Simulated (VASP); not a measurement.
A run of VASP 6.6.1 is set up as follows.

File INCAR:

```
PREC     = Accurate       # precision mode
ENCUT    = 600            # plane-wave cutoff, eV
EDIFF    = 1E-6           # SCF threshold, eV
ISMEAR   = 1              # smearing method
SIGMA    = 0.1            # smearing width, eV
LREAL    = False          # projectors in reciprocal space
LASPH    = True           # aspherical terms in the spheres
NELM     = 120            # most SCF steps
ALGO     = Normal         # electronic algorithm
ISIF     = 2              # what is computed and relaxed
LWAVE    = False          # write WAVECAR
LCHARG   = True           # write CHGCAR
GGA      = PS             # functional
LELF     = True           # ELF
LVHAR    = True         
NBANDS   = 22             # bands
GGA_COMPAT= False
```

The input KPOINTS:

```
regular mesh
0
Gamma
  8 8 5
```

POSCAR

```
HfC
1.0
    3.3868561743      0.0000000000      0.0000000000
   -1.6934280922      2.9331034851      0.0000000000
    0.0000000000      0.0000000000      5.2711786145
Hf C
2 2
Direct
    0.6666666667      0.3333333333      0.7500000000
    0.3333333333      0.6666666667      0.2500000000
    0.0000000000      0.0000000000      0.0000000000
    0.0000000000      0.0000000000      0.5000000000
```

Potentials or basis: VASP PAW PBE potentials, release 64 (Hf_pv, C).

Run with:

```bash
$ cat potpaw_PBE.64/Hf_pv/POTCAR potpaw_PBE.64/C/POTCAR > POTCAR
$ mpirun -np 1 vasp_std > vasp.out
```

(1) Estimate the band gap on the k mesh.

(2) Predict the pressure.

## Answers

(1) zero (bands 14 and 15 overlap by 1.13 eV).

(2) -15.9 GPa.

Caveat: the cell stands under tension; the PAW data sets were made with another functional, which shifts forces and pressure a little; spin-orbit coupling is left out, which moves the levels of the heavy elements.

Run time: the PBEsol single point behind this (4 atoms in its input) took 30 s (wall time) on one MPI rank of Intel Xeon 8481C. The host was shared with other jobs, which can slow a run.
